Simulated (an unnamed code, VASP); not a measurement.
## CaF4 in VASP and in the unnamed code

INCAR

```
SYSTEM = CaF4
  ALGO = Normal
  EDIFF = 1E-7
  EDIFFG = -0.001
  ENCUT = 600
  GGA = PE
  IBRION = 2
  ISIF = 3
  ISMEAR = 0
  ISPIN = 2
  IVDW = 12
  LASPH = .TRUE.
  LCHARG = .FALSE.
  LORBIT = 11
  LREAL = .FALSE.
  LWAVE = .FALSE.
  MAGMOM = 0 0.55 0.55 0.55 0.55
  NELM = 150
  NSW = 80
  PREC = Accurate
  SIGMA = 0.2
```

The input KPOINTS:

```
k-points
0
G
  10 10 10
  0 0 0
```

The input POSCAR:

```
CaF4
1.0
   -2.6799227686      2.6799227686      2.6799227686
    2.6799227686     -2.6799227686      2.6799227686
    2.6799227686      2.6799227686     -2.6799227686
Ca F
1 4
Direct
    0.0000000000      0.0000000000      0.0000000000
    0.5000129472      0.5000129472      0.5000129472
    0.4999870528      0.0000000000      0.0000000000
    0.0000000000      0.0000000000      0.4999870528
    0.0000000000      0.4999870528      0.0000000000
```

Input for the unnamed code:

```yaml
crystal:
  lattice:
    - [-2.6799227686, 2.6799227686, 2.6799227686]
    - [2.6799227686, -2.6799227686, 2.6799227686]
    - [2.6799227686, 2.6799227686, -2.6799227686]
  atoms:
    - { symbol: Ca, position: [0.0, 0.0, 0.0] }
    - { symbol: F, position: [0.5000129472, 0.5000129472, 0.5000129472], spin: 0.55 }
    - { symbol: F, position: [0.4999870528, 0.0, 0.0], spin: 0.55 }
    - { symbol: F, position: [0.0, 0.0, 0.4999870528], spin: 0.55 }
    - { symbol: F, position: [0.0, 0.4999870528, 0.0], spin: 0.55 }
basis:
  ecutwfc: 420
kpoints:
  mp_grid: { grid: [10, 10, 10] }
hamiltonian:
  xc: pbe
  dispersion: d3bj
scf:
  occupations: { method: gaussian, width: 0.2 }
output:
  forces: true
  stress: true
  eigenvalues: true
  populations: true
  write_density: true
  write_potential: true
  elf: true
  volumetric_format: npy
magnetization:
  spin_polarized: true
relax:
  adjacent_minimum: "off"
  f_tol: 0.001
  max_steps: 60
  cell: { stress_tol: 0.01 }
```

Alike in both runs: task relaxation of cell and atoms; functional PBE; dispersion D3(BJ); k mesh 10 × 10 × 10; occupations gaussian, width 0.2 eV; collinear spin.

|  | VASP | unnamed code |
| --- | --- | --- |
| version | VASP 6.6.1 | unnamed code |
| potentials or method | VASP PAW PBE potentials, release 64 (Ca_sv, F) | scalar-relativistic, plane waves, PAW |
| plane-wave cutoff (eV) | 600 | 420 |
| valence electrons in the cell | 38 | 38 |

```tsv
	VASP	unnamed code	unnamed code less VASP
gap on the k mesh at the Fermi level, each at its own relaxed structure (eV)	none	none	-
net moment per atom (μB)	0.40	0.40	0.000
size of the moment on the site where the two differ most (μB)	0.46	0.50	+0.043
relaxed volume (Å³/atom)	15.43	15.44	+0.011
relaxed length of the cell vector where the two differ most in proportion (Å)	4.645	4.646	+0.0011
```

Site moments also hang on the region over which each program counts them. A gap of «none» marks a metal or a gap that the smearing closes.

Run times:

|  | VASP | unnamed code |
| --- | --- | --- |
| wall time | not given | 39 s |
| run on | 1 core | 2 threads |
| processor | virtual AMD Turin | Intel Xeon Platinum 8488C (Sapphire Rapids) |
| launch command | `mpirun -np 1 vasp_std > vasp.out` | `dft run input.yaml --threads 2 --pin off --max-ram 7168MiB --backend cpu --events-out ev --progress --plain --runs-dir out` |

Each run was timed once on a shared host, so it is rough. The unnamed code's time covers its whole relaxation, of 6 steps. The unnamed code was a development build.
